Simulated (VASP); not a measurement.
# NaHF2 (C2) in VASP: a series of runs

The runs below take NaHF2 through single point, with PBEsol+D3(BJ).

Program: VASP 6.6.1. These are calculated values, not measurements. Logs are shortened: lines on timing, memory, paths and dates and some standing lists are left out, and cuts for length are marked.

## (1) The cell of the first run

It takes space group C2 (No. 5, monoclinic). The conventional cell has a = 4.954 Å, b = 5.595 Å, c = 3.171 Å, α = 90.00°, β = 99.16°, γ = 90.00°. Within 3.0 Å of Na (site symmetry 2) lie 8 F at 2.25 to 2.99 Å and 4 H at 2.56 to 2.83 Å. Within 1.5 Å of H (site symmetry 2) lie 2 F at 1.14 Å. F (site symmetry 1) has 1 H at 1.14 Å within 1.5 Å.

## (2) Single point, PBEsol+D3(BJ)

File INCAR:

```
SYSTEM = NaHF2
PREC = Accurate
ENCUT = 600
EDIFF = 1E-6
ISMEAR = 0
SIGMA = 0.01
LREAL = .False.
LASPH = .True.
NELM = 120
ALGO = Normal
ISIF = 2
LWAVE = .False.
LCHARG = .False.
GGA = PS
IVDW = 12
NBANDS = 19
GGA_COMPAT = .False.
```

File KPOINTS:

```
Automatic mesh
0
Gamma
  5 5 5
  0 0 0
```

File POSCAR:

```
NaHF2
1.0
    2.4771947863     -2.7974238929      0.0000000000
    2.4771947863      2.7974238929      0.0000000000
   -0.5048967348      0.0000000000      3.1309320125
Na H F
1 1 2
Direct
    0.2614540340      0.7385459660      0.5000000000
    0.9016868346      0.0983131654      0.0000000000
    0.1297258997      0.2887647683      0.8996798592
    0.7112352317      0.8702741003      0.1003201408
```

Potentials or basis: VASP PAW PBE potentials, release 64 (Na_pv, H, F).

Launch:

```sh
> cat potpaw_PBE.64/Na_pv/POTCAR potpaw_PBE.64/H/POTCAR potpaw_PBE.64/F/POTCAR > POTCAR
> mpirun -np 1 vasp_std > vasp.out
```

OUTCAR:

```text
SYSTEM = NaHF2
   PREC = Accurate
   ENCUT = 600
   EDIFF = 1E-6
   ISMEAR = 0
   LREAL = .False.
   LASPH = .True.
   NELM = 120
   ISIF = 2
   GGA = PS
   IVDW = 12
 IVDW          = 12

 ion  position               nearest neighbor table
   1  0.261  0.739  0.500-   3 2.25   4 2.25
   2  0.902  0.098  0.000-   3 1.14   4 1.14
   3  0.130  0.289  0.900-   2 1.14   1 2.25
   4  0.711  0.870  0.100-   2 1.14   1 2.25

  LATTYP: Found a base centered monoclinic cell.
 ALAT       =     4.9543895726
 B/A-ratio  =     1.1292708625
 C/A-ratio  =     0.6401153406
 COS(beta)  =    -0.1592040728

  Lattice vectors:

 A1 = (   2.4771947863,  -2.7974238929,   0.0000000000)
 A2 = (   2.4771947863,   2.7974238929,   0.0000000000)
 A3 = (  -0.5048967348,   0.0000000000,   3.1309320125)

Analysis of symmetry for initial positions (statically):
=====================================================================
 Subroutine PRICEL returns:
 Original cell was already a primitive cell.

 Routine SETGRP: Setting up the symmetry group for a
 base centered monoclinic supercell.

 Subroutine GETGRP returns: Found  2 space group operations
 (whereof  2 operations were pure point group operations)
 out of a pool of  4 trial point group operations.

The static configuration has the point symmetry C_2 .

Analysis of symmetry for dynamics (positions and initial velocities):
=====================================================================
 Subroutine PRICEL returns:
 Original cell was already a primitive cell.

 Routine SETGRP: Setting up the symmetry group for a
 base centered monoclinic supercell.

 Subroutine GETGRP returns: Found  2 space group operations
 (whereof  2 operations were pure point group operations)
 out of a pool of  4 trial point group operations.

The dynamic configuration has the point symmetry C_2 .

 Subroutine INISYM returns: Found  2 space group operations
 (whereof  2 operations are pure point group operations),
 and found     1 'primitive' translations

----------------------------------------------------------------------------------------

                                     Primitive cell

  volume of cell :      43.3932

  direct lattice vectors                    reciprocal lattice vectors
     2.477194786 -2.797423893  0.000000000     0.201841213 -0.178735872  0.032549084
     2.477194786  2.797423893  0.000000000     0.201841213  0.178735872  0.032549084
    -0.504896735  0.000000000  3.130932013     0.000000000  0.000000000  0.319393713

  length of vectors
     3.736585934  3.736585934  3.171380769     0.271561835  0.271561835  0.319393713

  position of ions in fractional coordinates (direct lattice)
     0.261454034  0.738545966  0.500000000
     0.901686835  0.098313165  0.000000000
     0.129725900  0.288764768  0.899679859
     0.711235232  0.870274100  0.100320141

  ion indices of the primitive-cell ions
   primitive index   ion index
                 1           1
                 2           2
                 3           3
                 4           4

----------------------------------------------------------------------------------------

 KPOINTS: Automatic mesh

Automatic generation of k-mesh.
 Grid dimensions read from file:
 generate k-points for:    5    5    5

 Generating k-lattice:

  Cartesian coordinates                     Fractional coordinates (reciprocal lattice)
     0.040368243 -0.035747174  0.006509817     0.200000000  0.000000000 -0.000000000
     0.040368243  0.035747174  0.006509817     0.000000000  0.200000000 -0.000000000
     0.000000000  0.000000000  0.063878743     0.000000000  0.000000000  0.200000000

  Length of vectors
     0.054312367  0.054312367  0.063878743

  Shift w.r.t. Gamma in fractional coordinates (k-lattice)
     0.000000000  0.000000000  0.000000000

 Subroutine IBZKPT returns following result:
 ===========================================

 Found     39 irreducible k-points:

 Following reciprocal coordinates:
            Coordinates               Weight
  0.000000  0.000000  0.000000      1.000000
  0.200000  0.000000 -0.000000      4.000000
  0.400000 -0.000000 -0.000000      4.000000
  0.200000  0.200000 -0.000000      2.000000
  0.400000  0.200000  0.000000      4.000000
 -0.400000  0.200000  0.000000      4.000000
[... 16 lines left out ...]
 -0.200000 -0.400000  0.200000      4.000000
 -0.200000 -0.200000  0.200000      2.000000
 [... further k-points ...]
   k-points           NKPTS =     39   k-points in BZ     NKDIM =     39   number of bands    NBANDS=     19
   number of dos      NEDOS =    301   number of ions     NIONS =      4
   total plane-waves  NPLWV =  25200
   dimension x,y,z NGX =    30 NGY =   30 NGZ =   28
   dimension x,y,z NGXF=    60 NGYF=   60 NGZF=   56
   ions per type =               1   1   2
   NGX,Y,Z   is equivalent  to a cutoff of  13.35, 13.35, 14.68 a.u.
   NGXF,Y,Z  is equivalent  to a cutoff of  26.69, 26.69, 29.36 a.u.
 SYSTEM =  NaHF2
   PREC   = accura    normal or accurate (medium, high low for compatibility)
   ISTART =      0    job   : 0-new  1-cont  2-samecut
   ICHARG =      2    charge: 1-file 2-atom 10-const
   ISPIN  =      1    spin polarized calculation?
   LNONCOLLINEAR =      F non collinear calculations
   LSORBIT =      F    spin-orbit coupling
   LASPH  =      T    aspherical Exc in radial PAW
   ENCUT  =  600.0 eV  44.10 Ry    6.64 a.u.   7.46  7.46  6.33*2*pi/ulx,y,z
   NELM   =    120;   NELMIN=  2; NELMDL= -5     # of ELM steps
   EDIFF  = 0.1E-05   stopping-criterion for ELM
   LREAL  =      F    real-space projection
   EDIFFG = 0.1E-04   stopping-criterion for IOM
   NSW    =      0    number of steps for IOM
   IBRION =     -1    ionic relax: 0-MD 1-quasi-New 2-CG
   NFREE  =      0    steps in history (QN), initial steepest desc. (CG)
   ISIF   =      2    stress and relaxation
   ISYM   =      2    0-nonsym 1-usesym 2-fastsym
   POTIM  = 0.5000    time-step for ionic-motion
   TEBEG  =    0.0;   TEEND  =   0.0 temperature during run
   PSTRESS=    0.0 pullay stress
   NELECT =      22.0000    total number of electrons
   NUPDOWN=      -1.0000    fix difference up-down
   EMIN   =  10.00;   EMAX   =-10.00  energy-range for DOS
   EFERMI =   0.00;   METHOD = LEGACY
   ISMEAR =     0;   SIGMA  =   0.01  broadening in eV -4-tet -1-fermi 0-gaus
   EFERMI_NEDOS =   21; number of points for ismear=-14 and -15
   IALGO  =     38    algorithm
   IMIX   =      4    mixing-type and parameters
     AMIX     =   0.40;   BMIX     =  1.00
     AMIX_MAG =   1.60;   BMIX_MAG =  1.00
  volume/ion in A,a.u.               =      10.85        73.21
  Fermi-wavevector in a.u.,A,eV,Ry     =   1.305394  2.466837 23.185065  1.704054
  Thomas-Fermi vector in A             =   2.436266
   LORBIT       =      0    0 simple, 1 ext, 2 COOP (PROOUT), +10 PAW based schemes
   GGA     = PS    functional components
   LHFCALC =     F    Hartree Fock is set to
   AEXX    =    0.0000 exact exchange contribution
   IVDW    =    12    specifies the selected vdW correction
   LEPSILON=     F    determine dielectric tensor
   LRPA    =     F    only Hartree local field effects (RPA)
 non-spin polarized calculation
 Gauss-broadening in eV      SIGMA  =   0.01
  energy-cutoff  :      600.00
  volume of cell :       43.39
 maximum number of plane-waves:      1459
 NGX is ok and might be reduce to    30
   NGX = 15   NGY = 15   NGZ = 13

 number of electron      22.0000002 magnetization

 Free energy of the ion-electron system (eV)
  ---------------------------------------------------
  ext. energy  EPLUGINS =         0.00000000
  ---------------------------------------------------
  free energy    TOTEN  =       -17.43923862 eV

  energy without entropy =      -17.43923862  energy(sigma->0) =      -17.43923862

 E-fermi :  -3.0591     XC(G=0):  -8.7287

 val. band max:       -3.1122530652   @ k =   0.4000   0.4000  -0.0000
 cond. band min:       3.5451661018   @ k =   0.0000   0.0000   0.0000
 fundamental gap:      6.6574191670
 Fermi energy:        -3.0590640507

 k-point     1 :       0.0000    0.0000    0.0000
  band No.  band energies     occupation
      1     -23.9667      2.00000
      2     -22.5803      2.00000
      3     -22.0644      2.00000
      4     -22.0170      2.00000
      5     -21.8445      2.00000
      6      -8.0597      2.00000
[... 11 lines left out ...]
     18      15.7985      0.00000
     19      19.2709      0.00000

 k-point     2 :       0.2000    0.0000   -0.0000
  band No.  band energies     occupation
      1     -23.9457      2.00000
      2     -22.6159      2.00000
      3     -22.0534      2.00000
      4     -22.0130      2.00000
      5     -21.8463      2.00000
      6      -7.9656      2.00000
[... 11 lines left out ...]
     18      15.9012      0.00000
     19      19.5133      0.00000

 k-point     3 :       0.4000   -0.0000   -0.0000
  band No.  band energies     occupation
      1     -23.9103      2.00000
      2     -22.6713      2.00000
      3     -22.0360      2.00000
      4     -22.0052      2.00000
      5     -21.8534      2.00000
      6      -7.7896      2.00000
[... 11 lines left out ...]
     18      17.2343      0.00000
     19      19.3368      0.00000

 k-point     4 :       0.2000    0.2000   -0.0000
  band No.  band energies     occupation
      1     -23.9209      2.00000
      2     -22.6452      2.00000
      3     -22.0307      2.00000
      4     -21.9861      2.00000
      5     -21.8976      2.00000
      6      -7.7535      2.00000
[... 407 lines left out ...]
     18      16.4628      0.00000
     19      17.9790      0.00000

 k-point    23 :      -0.2000   -0.4000    0.2000
  band No.  band energies     occupation
      1     -23.8109      2.00000
      2     -22.7261      2.00000
      3     -22.0504      2.00000
      4     -21.9942      2.00000
      5     -21.8710      2.00000
      6      -7.9117      2.00000
[... 11 lines left out ...]
     18      16.8188      0.00000
     19      18.6810      0.00000

 k-point    24 :      -0.2000   -0.2000    0.2000
  band No.  band energies     occupation
      1     -23.8679      2.00000
      2     -22.5896      2.00000
      3     -22.0504      2.00000
      4     -21.9963      2.00000
      5     -21.9579      2.00000
      6      -7.7989      2.00000
[... 11 lines left out ...]
     18      16.5034      0.00000
     19      18.5337      0.00000

 [... further k-points ...]

------------------------ aborting loop because EDIFF is reached ----------------------------------------

 Edisp (eV)   -0.30574

 E8    (eV) :    -0.1825

  FORCE on cell =-STRESS in cart. coord.  units (eV):
  Direction    XX          YY          ZZ          XY          YZ          ZX
  --------------------------------------------------------------------------------------
  -------------------------------------------------------------------------------------
  Total       0.24410    -0.01166    -0.24563     0.00000     0.00000    -0.20842
  in kB       9.01264    -0.43033    -9.06929     0.00000     0.00000    -7.69540
  external pressure =       -0.16 kB  Pullay stress =        0.00 kB

 VOLUME and BASIS-vectors are now :
 -----------------------------------------------------------------------------
  energy-cutoff  :      600.00
  volume of cell :       43.39
      direct lattice vectors                 reciprocal lattice vectors
     2.477194786 -2.797423893  0.000000000     0.201841213 -0.178735872  0.032549084
     2.477194786  2.797423893  0.000000000     0.201841213  0.178735872  0.032549084
    -0.504896735  0.000000000  3.130932013     0.000000000  0.000000000  0.319393713

 POSITION                                       TOTAL-FORCE (eV/Angst)
 -----------------------------------------------------------------------------------
      2.22475      1.33463      1.56547        -0.000000     -0.005662      0.000000
      2.47719     -2.24738      0.00000        -0.000000      0.028859      0.000000
      0.58244      0.44490      2.81684         0.142529     -0.011599     -0.042556
      3.86706      0.44490      0.31410        -0.142529     -0.011599      0.042556
 -----------------------------------------------------------------------------------
    total drift:                                0.000000      0.001397     -0.000000

  FREE ENERGIE OF THE ION-ELECTRON SYSTEM (eV)
  ---------------------------------------------------
  free  energy   TOTEN  =       -17.7449775734 eV

  energy  without entropy=      -17.7449775734  energy(sigma->0) =      -17.74497757
```

It took 14 s on 1 thread of AMD EPYC 9R45 (Zen 5), shared host; peak memory 0.16 GiB.

What came out:

```
Free energy                : -17.7450 eV
Pressure                   : 0.0 GPa
Largest force              : 0.149 eV/Å
Band gap on the k mesh     : 6.66 eV (least direct gap 7.11 eV)
Dispersion energy per atom : -0.076 eV
```

Forces in eV/Å, atoms in the order of the input:
```
Na   0.000 -0.006  0.000
H    0.000  0.029  0.000
F    0.143 -0.012 -0.043
F   -0.143 -0.012  0.043
```

Caveat: three body term missing; the PAW data sets were made with another functional, which shifts forces and pressure a little. A k mesh can miss the band edges.

(Part 1 of 2 ends here.)
